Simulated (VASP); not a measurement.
# GaN (an interface model) in VASP: single point with PBE

Aim: the single point of GaN (an interface model) with PBE.

Program: VASP 6.6.1. These are calculated values, not measurements. Logs are shortened: lines on timing, memory, paths and dates and some standing lists are left out, and cuts for length are marked.

## (1) The cell of the first run

The cell holds layers of an interface, 16 atoms: a = 3.217 Å, b = 3.217 Å, c = 21.010 Å, α = 90.00°, β = 90.00°, γ = 120.00°.

## (2) Single point, PBE

Contents of INCAR:

```
SYSTEM = GaN
PREC = Accurate
ENCUT = 520
EDIFF = 1E-6
ISMEAR = 0
SIGMA = 0.03
LREAL = .False.
LASPH = .True.
NELM = 120
ALGO = Normal
ISIF = 2
LWAVE = .False.
LCHARG = .True.
GGA = PE
LELF = .True.
LVHAR = .True.
NBANDS = 86
GGA_COMPAT = .False.
```

Contents of KPOINTS:

```
Automatic mesh
0
Gamma
  8 8 2
  0 0 0
```

Contents of POSCAR:

```
GaN
1.0
    3.2165054648      0.0000000292      0.0000000000
   -1.6082527577      2.7855754294      0.0000000000
    0.0000000000      0.0000000000     21.0101269404
Ga N
8 8
Direct
    0.0000000000      0.0000000000     -0.0000000120
    0.3333333333      0.6666666667      0.1249999700
    0.6666666667      0.3333333333      0.2499999519
    0.0000000000      0.0000000000      0.3749999579
    0.3333333333      0.6666666667      0.4999999880
    0.0000000000      0.0000000000      0.6249999700
    0.6666666667      0.3333333333      0.7499999519
    0.3333333333      0.6666666667      0.8749999579
    0.0000000000      0.0000000000      0.0937499744
    0.3333333333      0.6666666667      0.2187499564
    0.6666666667      0.3333333333      0.3437499624
    0.0000000000      0.0000000000      0.4687499685
    0.3333333333      0.6666666667      0.5937499744
    0.0000000000      0.0000000000      0.7187499564
    0.6666666667      0.3333333333      0.8437499624
    0.3333333333      0.6666666667      0.9687499684
```

Potentials or basis: VASP PAW PBE potentials, release 64 (Ga_d, N).

On the command line:

```bash
$ cat potpaw_PBE.64/Ga_d/POTCAR potpaw_PBE.64/N/POTCAR > POTCAR
$ mpirun -np 1 vasp_std > vasp.out
```

OUTCAR:

```text
SYSTEM = GaN
   PREC = Accurate
   ENCUT = 520
   EDIFF = 1E-6
   ISMEAR = 0
   LREAL = .False.
   LASPH = .True.
   NELM = 120
   ISIF = 2
   GGA = PE

 ion  position               nearest neighbor table
   1  0.000  0.000  1.000-   9 1.97  16 1.97  16 1.97  16 1.97
   2  0.333  0.667  0.125-  10 1.97   9 1.97   9 1.97   9 1.97
   3  0.667  0.333  0.250-  10 1.97  10 1.97  10 1.97  11 1.97
   4  0.000  0.000  0.375-  11 1.97  11 1.97  11 1.97  12 1.97
   5  0.333  0.667  0.500-  13 1.97  12 1.97  12 1.97  12 1.97
   6  0.000  0.000  0.625-  14 1.97  13 1.97  13 1.97  13 1.97
[... 8 lines left out ...]
  15  0.667  0.333  0.844-   8 1.97   8 1.97   8 1.97   7 1.97
  16  0.333  0.667  0.969-   1 1.97   1 1.97   1 1.97   8 1.97

  LATTYP: Found a hexagonal cell.
 ALAT       =     3.2165054648
 C/A-ratio  =     6.5319730280

  Lattice vectors:

 A1 = (   3.2165054648,   0.0000000292,   0.0000000000)
 A2 = (  -1.6082527577,   2.7855754294,   0.0000000000)
 A3 = (   0.0000000000,   0.0000000000,  21.0101269404)

Analysis of symmetry for initial positions (statically):
=====================================================================
 Subroutine PRICEL returns:
 Original cell was already a primitive cell.

 Routine SETGRP: Setting up the symmetry group for a
 hexagonal supercell.

 Subroutine GETGRP returns: Found 12 space group operations
 (whereof  6 operations were pure point group operations)
 out of a pool of 24 trial point group operations.

The static configuration has the point symmetry C_3v.
 The point group associated with its full space group is C_6v.

Analysis of symmetry for dynamics (positions and initial velocities):
=====================================================================
 Subroutine PRICEL returns:
 Original cell was already a primitive cell.

 Routine SETGRP: Setting up the symmetry group for a
 hexagonal supercell.

 Subroutine GETGRP returns: Found 12 space group operations
 (whereof  6 operations were pure point group operations)
 out of a pool of 24 trial point group operations.

The dynamic configuration has the point symmetry C_3v.
 The point group associated with its full space group is C_6v.

 Subroutine INISYM returns: Found 12 space group operations
 (whereof  6 operations are pure point group operations),
 and found     1 'primitive' translations

----------------------------------------------------------------------------------------

                                     Primitive cell

  volume of cell :     188.2469

  direct lattice vectors                    reciprocal lattice vectors
     3.216505465  0.000000029  0.000000000     0.310896408  0.179496129  0.000000000
    -1.608252758  2.785575429  0.000000000    -0.000000003  0.358992251  0.000000000
     0.000000000  0.000000000 21.010126940     0.000000000  0.000000000  0.047596095

  length of vectors
     3.216505465  3.216505465 21.010126940     0.358992251  0.358992251  0.047596095

  position of ions in fractional coordinates (direct lattice)
     0.000000000  0.000000000  0.999999988
     0.333333333  0.666666667  0.124999970
     0.666666667  0.333333333  0.249999952
     0.000000000  0.000000000  0.374999958
     0.333333333  0.666666667  0.499999988
     0.000000000  0.000000000  0.624999970
[... 8 lines left out ...]
     0.666666667  0.333333333  0.843749962
     0.333333333  0.666666667  0.968749968

  ion indices of the primitive-cell ions
   primitive index   ion index
                 1           1
                 2           2
                 3           3
                 4           4
                 5           5
                 6           6
[... 8 lines left out ...]
                15          15
                16          16

----------------------------------------------------------------------------------------

 KPOINTS: Automatic mesh

Automatic generation of k-mesh.
 Grid dimensions read from file:
 generate k-points for:    8    8    2

 Generating k-lattice:

  Cartesian coordinates                     Fractional coordinates (reciprocal lattice)
     0.038862051  0.022437016  0.000000000     0.125000000  0.000000000  0.000000000
    -0.000000000  0.044874031  0.000000000     0.000000000  0.125000000  0.000000000
     0.000000000  0.000000000  0.023798048     0.000000000  0.000000000  0.500000000

  Length of vectors
     0.044874031  0.044874031  0.023798048

  Shift w.r.t. Gamma in fractional coordinates (k-lattice)
     0.000000000  0.000000000  0.000000000

 Subroutine IBZKPT returns following result:
 ===========================================

 Found     20 irreducible k-points:

 Following reciprocal coordinates:
            Coordinates               Weight
  0.000000  0.000000  0.000000      1.000000
  0.125000  0.000000  0.000000      6.000000
  0.250000  0.000000  0.000000      6.000000
  0.375000  0.000000  0.000000      6.000000
  0.500000  0.000000  0.000000      3.000000
  0.125000  0.125000  0.000000      6.000000
[... 12 lines left out ...]
  0.250000  0.250000  0.500000      6.000000
  0.375000  0.250000  0.500000      6.000000
   k-points           NKPTS =     20   k-points in BZ     NKDIM =     20   number of bands    NBANDS=     86
   number of dos      NEDOS =    301   number of ions     NIONS =     16
   total plane-waves  NPLWV =  92160
   dimension x,y,z NGX =    24 NGY =   24 NGZ =  160
   dimension x,y,z NGXF=    48 NGYF=   48 NGZF=  320
   ions per type =               8   8
   NGX,Y,Z   is equivalent  to a cutoff of  12.40, 12.40, 12.66 a.u.
   NGXF,Y,Z  is equivalent  to a cutoff of  24.81, 24.81, 25.32 a.u.
 SYSTEM =  GaN
   PREC   = accura    normal or accurate (medium, high low for compatibility)
   ISTART =      0    job   : 0-new  1-cont  2-samecut
   ICHARG =      2    charge: 1-file 2-atom 10-const
   ISPIN  =      1    spin polarized calculation?
   LNONCOLLINEAR =      F non collinear calculations
   LSORBIT =      F    spin-orbit coupling
   LASPH  =      T    aspherical Exc in radial PAW
   ENCUT  =  520.0 eV  38.22 Ry    6.18 a.u.   5.98  5.98 39.06*2*pi/ulx,y,z
   NELM   =    120;   NELMIN=  2; NELMDL= -5     # of ELM steps
   EDIFF  = 0.1E-05   stopping-criterion for ELM
   LREAL  =      F    real-space projection
   EDIFFG = 0.1E-04   stopping-criterion for IOM
   NSW    =      0    number of steps for IOM
   IBRION =     -1    ionic relax: 0-MD 1-quasi-New 2-CG
   NFREE  =      0    steps in history (QN), initial steepest desc. (CG)
   ISIF   =      2    stress and relaxation
   ISYM   =      2    0-nonsym 1-usesym 2-fastsym
   POTIM  = 0.5000    time-step for ionic-motion
   TEBEG  =    0.0;   TEEND  =   0.0 temperature during run
   PSTRESS=    0.0 pullay stress
   NELECT =     144.0000    total number of electrons
   NUPDOWN=      -1.0000    fix difference up-down
   EMIN   =  10.00;   EMAX   =-10.00  energy-range for DOS
   EFERMI =   0.00;   METHOD = LEGACY
   ISMEAR =     0;   SIGMA  =   0.03  broadening in eV -4-tet -1-fermi 0-gaus
   EFERMI_NEDOS =   21; number of points for ismear=-14 and -15
   IALGO  =     38    algorithm
   IMIX   =      4    mixing-type and parameters
     AMIX     =   0.40;   BMIX     =  1.00
     AMIX_MAG =   1.60;   BMIX_MAG =  1.00
  volume/ion in A,a.u.               =      11.77        79.40
  Fermi-wavevector in a.u.,A,eV,Ry     =   1.497223  2.829340 30.499845  2.241675
  Thomas-Fermi vector in A             =   2.609138
   LORBIT       =      0    0 simple, 1 ext, 2 COOP (PROOUT), +10 PAW based schemes
   GGA     = PE    functional components
   LHFCALC =     F    Hartree Fock is set to
   AEXX    =    0.0000 exact exchange contribution
   IVDW    =     0    specifies the selected vdW correction
   LEPSILON=     F    determine dielectric tensor
   LRPA    =     F    only Hartree local field effects (RPA)
 non-spin polarized calculation
 Gauss-broadening in eV      SIGMA  =   0.03
  energy-cutoff  :      520.00
  volume of cell :      188.25
 maximum number of plane-waves:      5122
 NGX is ok and might be reduce to    24
   NGX = 11   NGY = 11   NGZ = 79

 number of electron     143.9999820 magnetization

 Free energy of the ion-electron system (eV)
  ---------------------------------------------------
  ext. energy  EPLUGINS =         0.00000000
  ---------------------------------------------------
  free energy    TOTEN  =       -97.24950634 eV

  energy without entropy =      -97.24950634  energy(sigma->0) =      -97.24950634

 E-fermi :   5.1307     XC(G=0): -11.5177

 val. band max:        4.9929447547   @ k =   0.0000   0.0000   0.0000
 cond. band min:       6.5712087610   @ k =   0.0000   0.0000   0.0000
 fundamental gap:      1.5782640063
 Fermi energy:         5.1306507128

 k-point     1 :       0.0000    0.0000    0.0000
  band No.  band energies     occupation
      1     -10.7205      2.00000
      2     -10.5752      2.00000
      3     -10.5461      2.00000
      4     -10.2227      2.00000
      5     -10.2060      2.00000
      6      -9.9815      2.00000
[... 76 lines left out ...]
     83      13.6074      0.00000
     84      13.6089      0.00000

 k-point     2 :       0.1250    0.0000    0.0000
  band No.  band energies     occupation
      1     -10.5793      2.00000
      2     -10.4492      2.00000
      3     -10.4206      2.00000
      4     -10.1390      2.00000
      5     -10.1233      2.00000
      6      -9.9354      2.00000
[... 1555 lines left out ...]
     83      12.4406      0.00000
     84      12.4410      0.00000

 k-point    20 :       0.3750    0.2500    0.5000
  band No.  band energies     occupation
      1      -9.8273      2.00000
      2      -9.8273      2.00000
      3      -9.7953      2.00000
      4      -9.7953      2.00000
      5      -9.7679      2.00000
      6      -9.7679      2.00000
[... 76 lines left out ...]
     83      12.3993      0.00000
     84      12.4050      0.00000
 [bands above 84 left out]

------------------------ aborting loop because EDIFF is reached ----------------------------------------

  FORCE on cell =-STRESS in cart. coord.  units (eV):
  Direction    XX          YY          ZZ          XY          YZ          ZX
  --------------------------------------------------------------------------------------
  -------------------------------------------------------------------------------------
  Total        0.0180522      0.0180522      0.0219381     -0.0000000      0.0000000      0.0000000
  in kB        0.1536426      0.1536426      0.1867163     -0.0000000      0.0000000      0.0000000
  external PRESSURE =       0.1646672 kB  Pullay stress =       0.0000000 kB

 VOLUME and BASIS-vectors are now :
 -----------------------------------------------------------------------------
  energy-cutoff  :      520.00
  volume of cell :      188.25
      direct lattice vectors                 reciprocal lattice vectors
     3.216505465  0.000000029  0.000000000     0.310896408  0.179496129  0.000000000
    -1.608252758  2.785575429  0.000000000    -0.000000003  0.358992251  0.000000000
     0.000000000  0.000000000 21.010126940     0.000000000  0.000000000  0.047596095

 POSITION                                       TOTAL-FORCE (eV/Angst)
 -----------------------------------------------------------------------------------
      0.00000      0.00000     21.01013        -0.000000      0.000000      0.020800
     -0.00000      1.85705      2.62627        -0.000000     -0.000000     -0.053554
      1.60825      0.92853      5.25253        -0.000000     -0.000000     -0.022515
      0.00000      0.00000      7.87880         0.000000     -0.000000     -0.022391
     -0.00000      1.85705     10.50506         0.000000     -0.000000      0.020800
      0.00000      0.00000     13.13133         0.000000      0.000000     -0.053554
[... 8 lines left out ...]
      1.60825      0.92853     17.72729        -0.000000     -0.000000      0.023336
     -0.00000      1.85705     20.35356         0.000000     -0.000000      0.002043
 -----------------------------------------------------------------------------------
    total drift:                               -0.000002     -0.000004     -0.002154

  FREE ENERGIE OF THE ION-ELECTRON SYSTEM (eV)
  ---------------------------------------------------
  free  energy   TOTEN  =       -97.2495063447 eV

  energy  without entropy=      -97.2495063447  energy(sigma->0) =      -97.24950634
```

It took 6.2 min on 1 thread of Oxide Virtual Turin-like, shared host; peak memory 0.37 GiB.

What came out:

| Property | Result |
| --- | --- |
| Free energy | -97.2495 eV |
| Pressure | 0.0 GPa |
| Largest force | 0.054 eV/Å |
| Band gap on the k mesh | 1.58 eV |

Forces in eV/Å, atoms in the order of the input:
```
Ga   0.000  0.000  0.021
Ga   0.000  0.000 -0.054
Ga   0.000  0.000 -0.023
Ga   0.000  0.000 -0.022
Ga   0.000  0.000  0.021
Ga   0.000  0.000 -0.054
Ga   0.000  0.000 -0.023
Ga   0.000  0.000 -0.022
N    0.000  0.000  0.031
N    0.000  0.000  0.021
N    0.000  0.000  0.023
N    0.000  0.000  0.002
N    0.000  0.000  0.031
N    0.000  0.000  0.021
N    0.000  0.000  0.023
N    0.000  0.000  0.002
```

Levels at points of the mesh, in eV from the valence-band top:
| k point | band 68 | band 69 | band 70 | band 71 | band 72 | band 73 | band 74 | band 75 | band 76 | band 77 |
| --- | --- | --- | --- | --- | --- | --- | --- | --- | --- | --- |
| (0.00, 0.00, 0.00) | -0.14 | -0.14 | -0.02 | 0.00 | 0.00 | 1.58 | 2.71 | 2.82 | 3.85 | 4.01 |
| (0.50, 0.00, 0.00) | -1.47 | -1.24 | -1.21 | -1.14 | -0.94 | 3.56 | 3.77 | 4.48 | 4.65 | 4.68 |
| (0.00, 0.00, 0.50) | -0.32 | -0.04 | -0.04 | -0.04 | -0.04 | 2.02 | 2.02 | 3.43 | 3.43 | 4.19 |
| (0.50, 0.00, 0.50) | -1.52 | -1.29 | -1.29 | -1.02 | -1.02 | 3.70 | 3.70 | 4.36 | 4.36 | 5.10 |
